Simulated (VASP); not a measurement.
# Sb (Pm-3m) in VASP: elastic constants with LDA

Aim: the elastic constants of Sb with LDA.

Everything below comes from runs of VASP 6.6.1. Logs are shortened: lines on timing, memory, paths and dates and some standing lists are left out, and cuts for length are marked.

## 1. The cell of the first run

It takes space group Pm-3m (No. 221, cubic). Conventional cell: a = 3.043 Å, b = 3.043 Å, c = 3.043 Å, α = 90.00°, β = 90.00°, γ = 90.00°. Within 4.0 Å of Sb (site symmetry m-3m) lie 6 Sb at 3.04 Å.

This isn't the form of Sb at room conditions, which is rhombohedral.

## 2. Elastic constants, LDA

File INCAR:

```
SYSTEM = Sb
PREC = Accurate
ENCUT = 600
EDIFF = 1E-8
ISMEAR = -1
SIGMA = 0.15
LREAL = .False.
LASPH = .True.
NELM = 60
ALGO = Normal
ISIF = 3
LWAVE = .False.
LCHARG = .True.
IBRION = 6
NFREE = 2
POTIM = 0.015
NSW = 1
```

File KPOINTS:

```
regular mesh
0
Gamma
  14 14 14
  0 0 0
```

File POSCAR:

```
Sb
1.0
    3.0427814182      0.0000000000      0.0000000000
    0.0000000000      3.0427814182      0.0000000000
    0.0000000000      0.0000000000      3.0427814182
Sb
1
Direct
    0.0000000000      0.0000000000      0.0000000000
```

Potentials or basis: VASP PAW LDA potentials, release 64 (Sb).

Command:

```bash
$ cat potpaw_LDA.64/Sb/POTCAR > POTCAR
$ mpirun -np 1 vasp_std > vasp.out
```

OUTCAR:

```text
SYSTEM = Sb
   PREC = Accurate
   ENCUT = 600
   EDIFF = 1E-8
   ISMEAR = -1
   LREAL = .False.
   LASPH = .True.
   NELM = 60
   ISIF = 3
   IBRION = 6
   NFREE = 2
   POTIM = 0.015
   NSW = 1

 ion  position               nearest neighbor table
   1  0.000  0.000  0.000-

  LATTYP: Found a simple cubic cell.
 ALAT       =     3.0427814182

  Lattice vectors:

 A1 = (   3.0427814182,   0.0000000000,   0.0000000000)
 A2 = (   0.0000000000,   3.0427814182,   0.0000000000)
 A3 = (   0.0000000000,   0.0000000000,   3.0427814182)

Analysis of symmetry for initial positions (statically):
=====================================================================
 Subroutine PRICEL returns:
 Original cell was already a primitive cell.

 Routine SETGRP: Setting up the symmetry group for a
 simple cubic supercell.

 Subroutine GETGRP returns: Found 48 space group operations
 (whereof 48 operations were pure point group operations)
 out of a pool of 48 trial point group operations.

The static configuration has the point symmetry O_h .

Analysis of symmetry for dynamics (positions and initial velocities):
=====================================================================
 Subroutine PRICEL returns:
 Original cell was already a primitive cell.

 Routine SETGRP: Setting up the symmetry group for a
 simple cubic supercell.

 Subroutine GETGRP returns: Found 48 space group operations
 (whereof 48 operations were pure point group operations)
 out of a pool of 48 trial point group operations.

The dynamic configuration has the point symmetry O_h .

 Subroutine INISYM returns: Found 48 space group operations
 (whereof 48 operations are pure point group operations),
 and found     1 'primitive' translations

----------------------------------------------------------------------------------------

                                     Primitive cell

  volume of cell :      28.1716

  direct lattice vectors                    reciprocal lattice vectors
     3.042781418  0.000000000  0.000000000     0.328646676  0.000000000  0.000000000
     0.000000000  3.042781418  0.000000000     0.000000000  0.328646676  0.000000000
     0.000000000  0.000000000  3.042781418     0.000000000  0.000000000  0.328646676

  length of vectors
     3.042781418  3.042781418  3.042781418     0.328646676  0.328646676  0.328646676

  position of ions in fractional coordinates (direct lattice)
     0.000000000  0.000000000  0.000000000

  ion indices of the primitive-cell ions
   primitive index   ion index
                 1           1

----------------------------------------------------------------------------------------

 KPOINTS: regular mesh

Automatic generation of k-mesh.
 Grid dimensions read from file:
 generate k-points for:   14   14   14

 Generating k-lattice:

  Cartesian coordinates                     Fractional coordinates (reciprocal lattice)
     0.023474763  0.000000000  0.000000000     0.071428571  0.000000000  0.000000000
     0.000000000  0.023474763  0.000000000     0.000000000  0.071428571  0.000000000
     0.000000000  0.000000000  0.023474763     0.000000000  0.000000000  0.071428571

  Length of vectors
     0.023474763  0.023474763  0.023474763

  Shift w.r.t. Gamma in fractional coordinates (k-lattice)
     0.000000000  0.000000000  0.000000000

 Subroutine IBZKPT returns following result:
 ===========================================

 Found    120 irreducible k-points:

 Following reciprocal coordinates:
            Coordinates               Weight
  0.000000  0.000000  0.000000      1.000000
  0.071429  0.000000  0.000000      6.000000
  0.142857  0.000000  0.000000      6.000000
  0.214286  0.000000  0.000000      6.000000
  0.285714  0.000000  0.000000      6.000000
  0.357143  0.000000  0.000000      6.000000
[... 16 lines left out ...]
  0.285714  0.214286  0.000000     24.000000
  0.357143  0.214286  0.000000     24.000000
 [... further k-points ...]
   k-points           NKPTS =    120   k-points in BZ     NKDIM =    120   number of bands    NBANDS=      6
   number of dos      NEDOS =    301   number of ions     NIONS =      1
   total plane-waves  NPLWV =  13824
   dimension x,y,z NGX =    24 NGY =   24 NGZ =   24
   dimension x,y,z NGXF=    48 NGYF=   48 NGZF=   48
   ions per type =               1
   NGX,Y,Z   is equivalent  to a cutoff of  13.11, 13.11, 13.11 a.u.
   NGXF,Y,Z  is equivalent  to a cutoff of  26.23, 26.23, 26.23 a.u.
 SYSTEM =  Sb
   PREC   = accura    normal or accurate (medium, high low for compatibility)
   ISTART =      0    job   : 0-new  1-cont  2-samecut
   ICHARG =      2    charge: 1-file 2-atom 10-const
   ISPIN  =      1    spin polarized calculation?
   LNONCOLLINEAR =      F non collinear calculations
   LSORBIT =      F    spin-orbit coupling
   LASPH  =      T    aspherical Exc in radial PAW
   ENCUT  =  600.0 eV  44.10 Ry    6.64 a.u.   6.08  6.08  6.08*2*pi/ulx,y,z
   NELM   =     60;   NELMIN=  2; NELMDL= -5     # of ELM steps
   EDIFF  = 0.1E-07   stopping-criterion for ELM
   LREAL  =      F    real-space projection
   EDIFFG = 0.1E-06   stopping-criterion for IOM
   NSW    =     49    number of steps for IOM
   IBRION =      6    ionic relax: 0-MD 1-quasi-New 2-CG
   NFREE  =      2    steps in history (QN), initial steepest desc. (CG)
   ISIF   =      3    stress and relaxation
   ISYM   =      2    0-nonsym 1-usesym 2-fastsym
   POTIM  = 0.0150    time-step for ionic-motion
   TEBEG  =    0.0;   TEEND  =   0.0 temperature during run
   PSTRESS=    0.0 pullay stress
   NELECT =       5.0000    total number of electrons
   NUPDOWN=      -1.0000    fix difference up-down
   EMIN   =  10.00;   EMAX   =-10.00  energy-range for DOS
   EFERMI =   0.00;   METHOD = LEGACY
   ISMEAR =    -1;   SIGMA  =   0.15  broadening in eV -4-tet -1-fermi 0-gaus
   EFERMI_NEDOS =   21; number of points for ismear=-14 and -15
   IALGO  =     38    algorithm
   IMIX   =      4    mixing-type and parameters
     AMIX     =   0.40;   BMIX     =  1.00
     AMIX_MAG =   1.60;   BMIX_MAG =  1.00
  volume/ion in A,a.u.               =      28.17       190.11
  Fermi-wavevector in a.u.,A,eV,Ry     =   0.920013  1.738573 11.516303  0.846424
  Thomas-Fermi vector in A             =   2.045271
   LORBIT       =      0    0 simple, 1 ext, 2 COOP (PROOUT), +10 PAW based schemes
   GGA     = CA    functional components
   LHFCALC =     F    Hartree Fock is set to
   AEXX    =    0.0000 exact exchange contribution
   IVDW    =     0    specifies the selected vdW correction
   LEPSILON=     F    determine dielectric tensor
   LRPA    =     F    only Hartree local field effects (RPA)
 finite differences with symmetry
 non-spin polarized calculation
  energy-cutoff  :      600.00
  volume of cell :       28.17
 maximum number of plane-waves:       968
   NGX = 13   NGY = 13   NGZ = 13

--------------------------------------- Ionic step        1  -------------------------------------------

 number of electron       4.9999999 magnetization

 Free energy of the ion-electron system (eV)
  ---------------------------------------------------
  ext. energy  EPLUGINS =         0.00000000
  ---------------------------------------------------
  free energy    TOTEN  =        -4.81337546 eV

  energy without entropy =       -4.77776352  energy(sigma->0) =       -4.79556949

------------------------ aborting loop because EDIFF is reached ----------------------------------------

  FORCE on cell =-STRESS in cart. coord.  units (eV):
  Direction    XX          YY          ZZ          XY          YZ          ZX
  --------------------------------------------------------------------------------------
  -------------------------------------------------------------------------------------
  Total        0.0387912      0.0387912      0.0387912      0.0000000      0.0000000      0.0000000
  in kB        2.2061316      2.2061316      2.2061316      0.0000000      0.0000000      0.0000000
  external PRESSURE =       2.2061316 kB  Pullay stress =       0.0000000 kB
[... 86 lines left out ...]
  FREE ENERGIE OF THE ION-ELECTRON SYSTEM (eV)
  ---------------------------------------------------
  free  energy   TOTEN  =        -4.8091220108 eV

  energy  without entropy=       -4.7740534024  energy(sigma->0) =       -4.79158771

 E-fermi :   7.5010     XC(G=0):  -9.9778

 val. band max:        7.4966246391   @ k =  -0.5000   0.2143   0.2857
 cond. band min:       7.5097075440   @ k =   0.2143   0.0000   0.2857
 fundamental gap:      0.0130829049
 Fermi energy:         7.5009561668

 k-point     1 :       0.0000    0.0000    0.0000
  band No.  band energies     occupation
      1      -5.1915      2.00000
      2      10.5925      0.00000
      3      11.0242      0.00000
      4      11.0242      0.00000
      5      14.3579      0.00000
      6      14.5764      0.00000
[... 199 lines left out ...]
 k-point    24 :       0.3571    0.2143    0.0000
  band No.  band energies     occupation
      1      -2.6888      2.00000
      2       3.8706      2.00000
      3       8.1036      0.03536
      4      12.8825      0.00000
      5      14.6860      0.00000
      6      16.9236      0.00000

 [... further k-points ...]

[... ionic steps 4 to 12 ...]

--------------------------------------- Ionic step       13  -------------------------------------------

 number of electron       5.0000000 magnetization

------------------------ aborting loop because EDIFF is reached ----------------------------------------
[... 65 lines left out ...]
--------------------------------------- Ionic step       15  -------------------------------------------

 number of electron       5.0000000 magnetization

 Free energy of the ion-electron system (eV)
  ---------------------------------------------------
  ext. energy  EPLUGINS =         0.00000000
  ---------------------------------------------------
  free energy    TOTEN  =        -4.81337568 eV

  energy without entropy =       -4.77776374  energy(sigma->0) =       -4.79556971

 E-fermi :   7.7024     XC(G=0): -10.0408

 val. band max:        7.6745005947   @ k =   0.2143   0.2143   0.1429
 cond. band min:       7.7272294272   @ k =   0.5000   0.2857   0.2143
 fundamental gap:      0.0527288324
 Fermi energy:         7.7023821441

 k-point     1 :       0.0000    0.0000    0.0000
  band No.  band energies     occupation
      1      -5.1121      2.00000
      2      11.1161      0.00000
      3      11.1161      0.00000
      4      11.1161      0.00000
      5      14.6925      0.00000
      6      14.6925      0.00000
[... 235 lines left out ...]
  FREE ENERGIE OF THE ION-ELECTRON SYSTEM (eV)
  ---------------------------------------------------
  free  energy   TOTEN  =        -4.8133756811 eV

  energy  without entropy=       -4.7777637359  energy(sigma->0) =       -4.79556971

 INTERNAL STRAIN TENSORS FROM STRAINED CELLS
 ============================================

 INTERNAL STRAIN TENSOR FOR ION    1 for displacements in x,y,z  (eV/Angst):
          X           Y           Z          XY          YZ          ZX
  --------------------------------------------------------------------------------
  x     0.00000     0.00000     0.00000     0.00000     0.00000    -0.00000
  y     0.00000     0.00000     0.00000     0.00000     0.00000     0.00000
  z     0.00000     0.00000     0.00000     0.00000     0.00000     0.00000

 INTERNAL STRAIN TENSORS FROM DISPLACED ATOMS
 ============================================

 INTERNAL STRAIN TENSOR FOR ION    1 for displacements in x,y,z  (eV/Angst):
          X           Y           Z          XY          YZ          ZX
  --------------------------------------------------------------------------------
  x     0.00000     0.00000     0.00000     0.00000     0.00000     0.00000
  y     0.00000     0.00000     0.00000     0.00000     0.00000     0.00000
  z     0.00000     0.00000     0.00000     0.00000     0.00000     0.00000

 Eigenvectors and eigenvalues of the dynamical matrix
 ----------------------------------------------------

   1 f/i=    0.000000 THz     0.000000 2PiTHz    0.000000 cm-1     0.000000 meV
             X         Y         Z           dx          dy          dz
      0.000000  0.000000  0.000000     0.000000    1.000000    0.000000

   2 f/i=    0.000000 THz     0.000000 2PiTHz    0.000000 cm-1     0.000000 meV
             X         Y         Z           dx          dy          dz
      0.000000  0.000000  0.000000     1.000000    0.000000    0.000000

   3 f/i=    0.000000 THz     0.000000 2PiTHz    0.000000 cm-1     0.000000 meV
             X         Y         Z           dx          dy          dz
      0.000000  0.000000  0.000000     0.000000    0.000000    1.000000

--------------------------------------------------------------------------------------------------------

 ELASTIC MODULI CONTR FROM IONIC RELAXATION (kBar)
 Direction    XX          YY          ZZ          XY          YZ          ZX
 --------------------------------------------------------------------------------
 XX           0.0000      0.0000      0.0000      0.0000      0.0000      0.0000
 YY           0.0000      0.0000      0.0000      0.0000      0.0000      0.0000
 ZZ           0.0000      0.0000      0.0000      0.0000      0.0000      0.0000
 XY           0.0000      0.0000      0.0000      0.0000      0.0000      0.0000
 YZ           0.0000      0.0000      0.0000      0.0000      0.0000      0.0000
 ZX           0.0000      0.0000      0.0000      0.0000      0.0000      0.0000
 --------------------------------------------------------------------------------

 TOTAL ELASTIC MODULI (kBar)
 Direction    XX          YY          ZZ          XY          YZ          ZX
 --------------------------------------------------------------------------------
 XX        1760.2092    118.9101    118.9101      0.0000     -0.0000      0.0000
 YY         118.9101   1760.2092    118.9101     -0.0000     -0.0000      0.0000
 ZZ         118.9101    118.9101   1760.2092     -0.0000      0.0000     -0.0000
 XY           0.0000     -0.0000     -0.0000    100.6164      0.0000      0.0000
 YZ          -0.0000     -0.0000      0.0000      0.0000    100.6164      0.0000
 ZX           0.0000      0.0000     -0.0000      0.0000      0.0000    100.6164
 --------------------------------------------------------------------------------
```

Run time: 5 min. Hardware: 1 thread of Intel Xeon 6975P-C (Granite Rapids), shared host; peak memory 0.39 GiB.

Results:

- Elastic constants C11, C12, C44: 176, 12, 10 GPa
- Voigt bulk modulus: 67 GPa

Elastic tensor in Voigt notation (GPa, in the Cartesian axes of the cell as first typed):
```
176  12  12   0   0   0
 12 176  12   0   0   0
 12  12 176   0   0   0
  0   0   0  10   0   0
  0   0   0   0  10   0
  0   0   0   0   0  10
```

Clamped-ion elastic tensor (GPa):
```
176  12  12   0   0   0
 12 176  12   0   0   0
 12  12 176   0   0   0
  0   0   0  10   0   0
  0   0   0   0  10   0
  0   0   0   0   0  10
```

Note on the elastic constants: the cell is under a pressure of 0.22 GPa, the mean of the first three numbers on OUTCAR's first "in kB" line. By convention, VASP's IBRION = 6 tables give the curvature of the energy in logarithmic strain, while the moduli and stability follow from the slopes of stress against strain. In a stressed cell the two differ by the pressure in the nine constants of the upper-left block (C11, C12, …, C33). So 0.22 GPa was added to those nine, and the others, such as C44, are unchanged. The table in the OUTCAR excerpt is as VASP printed it.

Caveat: spin-orbit coupling is left out, which moves the levels of the heavy elements.
